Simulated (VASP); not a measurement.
# MgO (P6_3/mmc) in VASP: a series of runs

Runs on MgO. Level: PBE. Tasks: single point.

Everything below comes from runs of VASP 6.6.1. Logs are shortened: lines on timing, memory, paths and dates and some standing lists are left out, and cuts for length are marked.

### 1 The cell of the first run

It takes space group P6_3/mmc (No. 194, hexagonal). The conventional cell has a = 3.389 Å, b = 3.389 Å, c = 4.239 Å, α = 90.00°, β = 90.00°, γ = 120.00°. Mg (site symmetry -6m2) has 5 O at 1.96 to 2.12 Å within 2.6 Å. Within 2.6 Å of O (site symmetry -6m2) lie 5 Mg at 1.96 to 2.12 Å.

### 2 Single point, PBE

File INCAR:

```
PREC     = Accurate       # precision mode
ENCUT    = 600            # plane-wave cutoff, eV
EDIFF    = 1E-6           # SCF threshold, eV
ISMEAR   = 0              # smearing method
SIGMA    = 0.05           # smearing width, eV
LREAL    = F              # projectors in reciprocal space
LASPH    = T              # aspherical terms in the spheres
NELM     = 120            # most SCF steps
ALGO     = Normal         # electronic algorithm
ISIF     = 2              # what is computed and relaxed
LWAVE    = F              # write WAVECAR
LCHARG   = F              # write CHGCAR
GGA      = PE             # functional
NBANDS   = 16             # bands
GGA_COMPAT= F
```

File KPOINTS:

```
Automatic mesh
0
Gamma
  9 9 6
```

File POSCAR:

```
MgO
1.0
    3.3889000000      0.0000000000      0.0000000000
   -1.6944500000      2.9348734909      0.0000000000
    0.0000000000      0.0000000000      4.2386600512
Mg O
2 2
Direct
    0.6666666667      0.3333333333      0.7500000000
    0.3333333333      0.6666666667      0.2500000000
    0.6666666667      0.3333333333      0.2500000000
    0.3333333333      0.6666666667      0.7500000000
```

Potentials or basis: VASP PAW PBE potentials, release 64 (Mg, O).

Started as:

```console
$ cat potpaw_PBE.64/Mg/POTCAR potpaw_PBE.64/O/POTCAR > POTCAR
$ mpirun -np 1 vasp_std > vasp.out
```

OUTCAR:

```text
PREC = Accurate
   ENCUT = 600
   EDIFF = 1E-6
   ISMEAR = 0
   LREAL = F
   LASPH = T
   NELM = 120
   ISIF = 2
   GGA = PE

 ion  position               nearest neighbor table
   1  0.667  0.333  0.750-   4 1.96   4 1.96   4 1.96   3 2.12   3 2.12   2 2.88   2 2.88   2 2.88
                             2 2.88   2 2.88   2 2.88
   2  0.333  0.667  0.250-   3 1.96   3 1.96   3 1.96   4 2.12   4 2.12   1 2.88   1 2.88   1 2.88
                             1 2.88   1 2.88   1 2.88
   3  0.667  0.333  0.250-   2 1.96   2 1.96   2 1.96   1 2.12   1 2.12
   4  0.333  0.667  0.750-   1 1.96   1 1.96   1 1.96   2 2.12   2 2.12

  LATTYP: Found a hexagonal cell.
 ALAT       =     3.3889000000
 C/A-ratio  =     1.2507480454

  Lattice vectors:

 A1 = (   3.3889000000,   0.0000000000,   0.0000000000)
 A2 = (  -1.6944500000,   2.9348734909,   0.0000000000)
 A3 = (   0.0000000000,   0.0000000000,   4.2386600512)

Analysis of symmetry for initial positions (statically):
=====================================================================
 Subroutine PRICEL returns:
 Original cell was already a primitive cell.

 Routine SETGRP: Setting up the symmetry group for a
 hexagonal supercell.

 Subroutine GETGRP returns: Found 24 space group operations
 (whereof 12 operations were pure point group operations)
 out of a pool of 24 trial point group operations.

The static configuration has the point symmetry D_3d.
 The point group associated with its full space group is D_6h.

Analysis of symmetry for dynamics (positions and initial velocities):
=====================================================================
 Subroutine PRICEL returns:
 Original cell was already a primitive cell.

 Routine SETGRP: Setting up the symmetry group for a
 hexagonal supercell.

 Subroutine GETGRP returns: Found 24 space group operations
 (whereof 12 operations were pure point group operations)
 out of a pool of 24 trial point group operations.

The dynamic configuration has the point symmetry D_3d.
 The point group associated with its full space group is D_6h.

 Subroutine INISYM returns: Found 24 space group operations
 (whereof 12 operations are pure point group operations),
 and found     1 'primitive' translations

----------------------------------------------------------------------------------------

                                     Primitive cell

  volume of cell :      42.1577

  direct lattice vectors                    reciprocal lattice vectors
     3.388900000  0.000000000  0.000000000     0.295081000  0.170365095  0.000000000
    -1.694450000  2.934873491  0.000000000     0.000000000  0.340730189  0.000000000
     0.000000000  0.000000000  4.238660051     0.000000000  0.000000000  0.235923615

  length of vectors
     3.388900000  3.388900000  4.238660051     0.340730189  0.340730189  0.235923615

  position of ions in fractional coordinates (direct lattice)
     0.666666667  0.333333333  0.750000000
     0.333333333  0.666666667  0.250000000
     0.666666667  0.333333333  0.250000000
     0.333333333  0.666666667  0.750000000

  ion indices of the primitive-cell ions
   primitive index   ion index
                 1           1
                 2           2
                 3           3
                 4           4

----------------------------------------------------------------------------------------

 KPOINTS: Automatic mesh

Automatic generation of k-mesh.
 Grid dimensions read from file:
 generate k-points for:    9    9    6

 Generating k-lattice:

  Cartesian coordinates                     Fractional coordinates (reciprocal lattice)
     0.032786778  0.018929455  0.000000000     0.111111111  0.000000000  0.000000000
     0.000000000  0.037858910  0.000000000     0.000000000  0.111111111  0.000000000
     0.000000000  0.000000000  0.039320602     0.000000000  0.000000000  0.166666667

  Length of vectors
     0.037858910  0.037858910  0.039320602

  Shift w.r.t. Gamma in fractional coordinates (k-lattice)
     0.000000000  0.000000000  0.000000000

 Subroutine IBZKPT returns following result:
 ===========================================

 Found     48 irreducible k-points:

 Following reciprocal coordinates:
            Coordinates               Weight
  0.000000  0.000000  0.000000      1.000000
  0.111111 -0.000000  0.000000      6.000000
  0.222222 -0.000000  0.000000      6.000000
  0.333333  0.000000  0.000000      6.000000
  0.444444 -0.000000  0.000000      6.000000
  0.111111  0.111111  0.000000      6.000000
[... 16 lines left out ...]
  0.333333  0.222222  0.166667     24.000000
  0.333333  0.333333  0.166667      4.000000
 [... further k-points ...]
   k-points           NKPTS =     48   k-points in BZ     NKDIM =     48   number of bands    NBANDS=     16
   number of dos      NEDOS =    301   number of ions     NIONS =      4
   total plane-waves  NPLWV =  28224
   dimension x,y,z NGX =    28 NGY =   28 NGZ =   36
   dimension x,y,z NGXF=    56 NGYF=   56 NGZF=   72
   ions per type =               2   2
   NGX,Y,Z   is equivalent  to a cutoff of  13.74, 13.74, 14.12 a.u.
   NGXF,Y,Z  is equivalent  to a cutoff of  27.47, 27.47, 28.24 a.u.
 SYSTEM =  unknown system
   PREC   = accura    normal or accurate (medium, high low for compatibility)
   ISTART =      0    job   : 0-new  1-cont  2-samecut
   ICHARG =      2    charge: 1-file 2-atom 10-const
   ISPIN  =      1    spin polarized calculation?
   LNONCOLLINEAR =      F non collinear calculations
   LSORBIT =      F    spin-orbit coupling
   LASPH  =      T    aspherical Exc in radial PAW
   ENCUT  =  600.0 eV  44.10 Ry    6.64 a.u.   6.77  6.77  8.47*2*pi/ulx,y,z
   NELM   =    120;   NELMIN=  2; NELMDL= -5     # of ELM steps
   EDIFF  = 0.1E-05   stopping-criterion for ELM
   LREAL  =      F    real-space projection
   EDIFFG = 0.1E-04   stopping-criterion for IOM
   NSW    =      0    number of steps for IOM
   IBRION =     -1    ionic relax: 0-MD 1-quasi-New 2-CG
   NFREE  =      0    steps in history (QN), initial steepest desc. (CG)
   ISIF   =      2    stress and relaxation
   ISYM   =      2    0-nonsym 1-usesym 2-fastsym
   POTIM  = 0.5000    time-step for ionic-motion
   TEBEG  =    0.0;   TEEND  =   0.0 temperature during run
   PSTRESS=    0.0 pullay stress
   NELECT =      16.0000    total number of electrons
   NUPDOWN=      -1.0000    fix difference up-down
   EMIN   =  10.00;   EMAX   =-10.00  energy-range for DOS
   EFERMI =   0.00;   METHOD = LEGACY
   ISMEAR =     0;   SIGMA  =   0.05  broadening in eV -4-tet -1-fermi 0-gaus
   EFERMI_NEDOS =   21; number of points for ismear=-14 and -15
   IALGO  =     38    algorithm
   IMIX   =      4    mixing-type and parameters
     AMIX     =   0.40;   BMIX     =  1.00
     AMIX_MAG =   1.60;   BMIX_MAG =  1.00
  volume/ion in A,a.u.               =      10.54        71.12
  Fermi-wavevector in a.u.,A,eV,Ry     =   1.185284  2.239863 19.114814  1.404899
  Thomas-Fermi vector in A             =   2.321481
   LORBIT       =      0    0 simple, 1 ext, 2 COOP (PROOUT), +10 PAW based schemes
   GGA     = PE    functional components
   LHFCALC =     F    Hartree Fock is set to
   AEXX    =    0.0000 exact exchange contribution
   IVDW    =     0    specifies the selected vdW correction
   LEPSILON=     F    determine dielectric tensor
   LRPA    =     F    only Hartree local field effects (RPA)
 non-spin polarized calculation
 Gauss-broadening in eV      SIGMA  =   0.05
  energy-cutoff  :      600.00
  volume of cell :       42.16
 maximum number of plane-waves:      1432
 NGX is ok and might be reduce to    28

 number of electron      16.0000006 magnetization

 Free energy of the ion-electron system (eV)
  ---------------------------------------------------
  ext. energy  EPLUGINS =         0.00000000
  ---------------------------------------------------
  free energy    TOTEN  =       -23.55445402 eV

  energy without entropy =      -23.55445402  energy(sigma->0) =      -23.55445402

 E-fermi :   2.5780     XC(G=0): -10.2731

 val. band max:        2.3535576563   @ k =   0.0000   0.0000   0.0000
 cond. band min:       5.9729340062   @ k =   0.0000   0.0000   0.0000
 fundamental gap:      3.6193763500
 Fermi energy:         2.5779705046

 k-point     1 :       0.0000    0.0000    0.0000
  band No.  band energies     occupation
      1     -14.8200      2.00000
      2     -13.3864      2.00000
      3      -1.5824      2.00000
      4       0.5512      2.00000
      5       0.5512      2.00000
      6       1.3947      2.00000
[... 8 lines left out ...]
     15      18.3193      0.00000
     16      18.5612      0.00000

 k-point     2 :       0.1111   -0.0000    0.0000
  band No.  band energies     occupation
      1     -14.7521      2.00000
      2     -13.3906      2.00000
      3      -1.4768      2.00000
      4       0.3309      2.00000
      5       0.4543      2.00000
      6       1.0834      2.00000
[... 8 lines left out ...]
     15      17.7213      0.00000
     16      17.9529      0.00000

 k-point     3 :       0.2222   -0.0000    0.0000
  band No.  band energies     occupation
      1     -14.5654      2.00000
      2     -13.4135      2.00000
      3      -1.1735      2.00000
      4      -0.3036      2.00000
      5       0.2536      2.00000
      6       0.6279      2.00000
[... 8 lines left out ...]
     15      16.8200      0.00000
     16      17.1606      0.00000

 k-point     4 :       0.3333    0.0000    0.0000
  band No.  band energies     occupation
      1     -14.3117      2.00000
      2     -13.4772      2.00000
      3      -0.9925      2.00000
      4      -0.7223      2.00000
      5       0.0671      2.00000
      6       0.3138      2.00000
[... 8 lines left out ...]
     15      17.0793      0.00000
     16      17.0923      0.00000
[... 324 lines left out ...]
 k-point    22 :       0.2222    0.2222    0.1667
  band No.  band energies     occupation
      1     -14.1247      2.00000
      2     -13.5571      2.00000
      3      -1.0898      2.00000
      4      -1.0183      2.00000
      5       0.1098      2.00000
      6       0.4016      2.00000
[... 8 lines left out ...]
     15      16.7295      0.00000
     16      18.3917      0.00000

 k-point    23 :       0.3333    0.2222    0.1667
  band No.  band energies     occupation
      1     -13.9301      2.00000
      2     -13.6483      2.00000
      3      -1.3748      2.00000
      4      -0.7384      2.00000
      5      -0.3083      2.00000
      6       0.6728      2.00000
[... 8 lines left out ...]
     15      16.5305      0.00000
     16      18.5732      0.00000

 k-point    24 :       0.3333    0.3333    0.1667
  band No.  band energies     occupation
      1     -13.7712      2.00000
      2     -13.7712      2.00000
      3      -1.3338      2.00000
      4      -0.6076      2.00000
      5      -0.6076      2.00000
      6       0.9485      2.00000
[... 8 lines left out ...]
     15      16.3804      0.00000
     16      19.5148      0.00000

 [... further k-points ...]
[... 5 lines left out ...]
  --------------------------------------------------------------------------------------
  -------------------------------------------------------------------------------------
  Total        3.4949740      3.4949740      1.3791647      0.0000000     -0.0000000      0.0000000
  in kB      132.8243808    132.8243808     52.4143230      0.0000000     -0.0000000      0.0000000
  external PRESSURE =     106.0210282 kB  Pullay stress =       0.0000000 kB

 VOLUME and BASIS-vectors are now :
 -----------------------------------------------------------------------------
  energy-cutoff  :      600.00
  volume of cell :       42.16
      direct lattice vectors                 reciprocal lattice vectors
     3.388900000  0.000000000  0.000000000     0.295081000  0.170365095  0.000000000
    -1.694450000  2.934873491  0.000000000     0.000000000  0.340730189  0.000000000
     0.000000000  0.000000000  4.238660051     0.000000000  0.000000000  0.235923615

 POSITION                                       TOTAL-FORCE (eV/Angst)
 -----------------------------------------------------------------------------------
      1.69445      0.97829      3.17900        -0.000000      0.000000      0.000000
     -0.00000      1.95658      1.05967         0.000000     -0.000000      0.000000
      1.69445      0.97829      1.05967        -0.000000     -0.000000      0.000000
     -0.00000      1.95658      3.17900         0.000000     -0.000000      0.000000
 -----------------------------------------------------------------------------------
    total drift:                                0.000000     -0.000000      0.000000

  FREE ENERGIE OF THE ION-ELECTRON SYSTEM (eV)
  ---------------------------------------------------
  free  energy   TOTEN  =       -23.5544540151 eV

  energy  without entropy=      -23.5544540151  energy(sigma->0) =      -23.55445402
```

It took 26 s on 1 thread of Intel Xeon 8259CL, shared host; peak memory 0.19 GiB.

What came out:

| Property | Result |
| --- | --- |
| Free energy | -23.5545 eV |
| Pressure | 10.6 GPa |
| Band gap on the k mesh | 3.62 eV |

Levels at points of the mesh, in eV from the valence-band top:
```csv
k point,band 5,band 6,band 7,band 8,band 9,band 10,band 11,band 12
"(0.00, 0.00, 0.00)",-1.80,-0.96,-0.96,0.00,3.62,9.67,12.18,13.10
"(0.00, 0.00, 0.50)",-1.40,-1.40,-1.40,-1.40,6.64,6.64,13.46,13.46
```

Caveat: the stress differs along the axes, from 5 to 13 GPa.

### 3 Single point, PBE

File INCAR:

```
SYSTEM = MgO
ALGO     = Normal         ! electronic algorithm
EDIFF    = 1E-6           ! SCF threshold, eV
ENCUT    = 600            ! plane-wave cutoff, eV
GGA      = PE             ! functional
GGA_COMPAT= .FALSE.      
ISIF     = 2              ! what is computed and relaxed
ISMEAR   = 0              ! smearing method
LASPH    = .TRUE.         ! aspherical terms in the spheres
LCHARG   = .TRUE.         ! write CHGCAR
LELF     = .TRUE.         ! ELF
LREAL    = .FALSE.        ! projectors in reciprocal space
LVHAR    = .TRUE.       
LWAVE    = .FALSE.        ! write WAVECAR
NBANDS   = 16             ! bands
NELM     = 120            ! most SCF steps
PREC     = Accurate       ! precision mode
SIGMA    = 0.05           ! smearing width, eV
```

File KPOINTS:

```
k-points
0
G
  9 9 6
  0 0 0
```

File POSCAR:

```
MgO
1.0
    3.4769000000      0.0000000000      0.0000000000
   -1.7384500000      3.0110837264      0.0000000000
    0.0000000000      0.0000000000      4.0267000000
Mg O
2 2
Direct
    0.6666666667      0.3333333333      0.7500000000
    0.3333333333      0.6666666667      0.2500000000
    0.6666666667      0.3333333333      0.2500000000
    0.3333333333      0.6666666667      0.7500000000
```

Potentials or basis: VASP PAW PBE potentials, release 64 (Mg, O).

Started as:

```console
$ cat potpaw_PBE.64/Mg/POTCAR potpaw_PBE.64/O/POTCAR > POTCAR
$ mpirun -np 1 vasp_std > vasp.out
```

Wall time 34 s (1 thread of Intel Xeon 8259CL, shared host); peak memory 0.18 GiB.

The run converged. Its results:

* Free energy: -23.5455 eV
* Pressure: 11.1 GPa
* Band gap on the k mesh: 3.69 eV

Stress tensor (GPa, compression positive):
```
 7.71  0.00  0.00
 0.00  7.71  0.00
 0.00  0.00 17.86
```

Levels at points of the mesh, in eV from the valence-band top:
| k point | band 5 | band 6 | band 7 | band 8 | band 9 | band 10 | band 11 | band 12 |
| --- | --- | --- | --- | --- | --- | --- | --- | --- |
| (0.00, 0.00, 0.00) | -1.83 | -0.78 | -0.78 | 0.00 | 3.69 | 10.03 | 12.66 | 12.66 |
| (0.00, 0.00, 0.50) | -1.33 | -1.33 | -1.33 | -1.33 | 6.77 | 6.77 | 13.01 | 13.01 |

Caveat: the stress differs along the axes, from 8 to 18 GPa.

### 4 Single point, PBE

This run uses another cell than the first one, of 10.68 Å³/atom.

File INCAR:

```
SYSTEM = MgO
PREC = Accurate
ENCUT = 600
EDIFF = 1E-6
ISMEAR = 0
SIGMA = 0.05
LREAL = .False.
LASPH = .True.
NELM = 120
ALGO = Normal
ISIF = 2
LWAVE = .False.
LCHARG = .False.
GGA = PE
NBANDS = 16
GGA_COMPAT = .False.
```

File KPOINTS:

```
regular mesh
0
Gamma
  9 9 6
  0 0 0
```

Changes to POSCAR since step 3:

```diff
@@ -4,3 +4,3 @@
    -1.7384500000      3.0110837264      0.0000000000
-    0.0000000000      0.0000000000      4.0267000000
+    0.0000000000      0.0000000000      4.0797000000
 Mg O
```

Started as:

```console
$ cat potpaw_PBE.64/Mg/POTCAR potpaw_PBE.64/O/POTCAR > POTCAR
$ mpirun -np 1 vasp_std > vasp.out
```

Run time: 34 s. Hardware: 1 thread of Intel Xeon 8259CL, shared host; peak memory 0.19 GiB.

It converged, with:

- Free energy: -23.5995 eV
- Pressure: 8.6 GPa
- Band gap on the k mesh: 3.61 eV

Stress tensor (GPa, compression positive):
```
 6.52  0.00  0.00
 0.00  6.52  0.00
 0.00  0.00 12.70
```

Levels at points of the mesh, in eV from the valence-band top:
| k point | band 6 | band 7 | band 8 | band 9 | band 10 | band 11 |
| --- | --- | --- | --- | --- | --- | --- |
| (0.00, 0.00, 0.00) | -0.79 | -0.79 | 0.00 | 3.61 | 9.84 | 12.64 |
| (0.00, 0.00, 0.50) | -1.32 | -1.32 | -1.32 | 6.67 | 6.67 | 12.99 |

Caveat: the stress differs along the axes, from 7 to 13 GPa.

(Continued in part 2 of 2.)
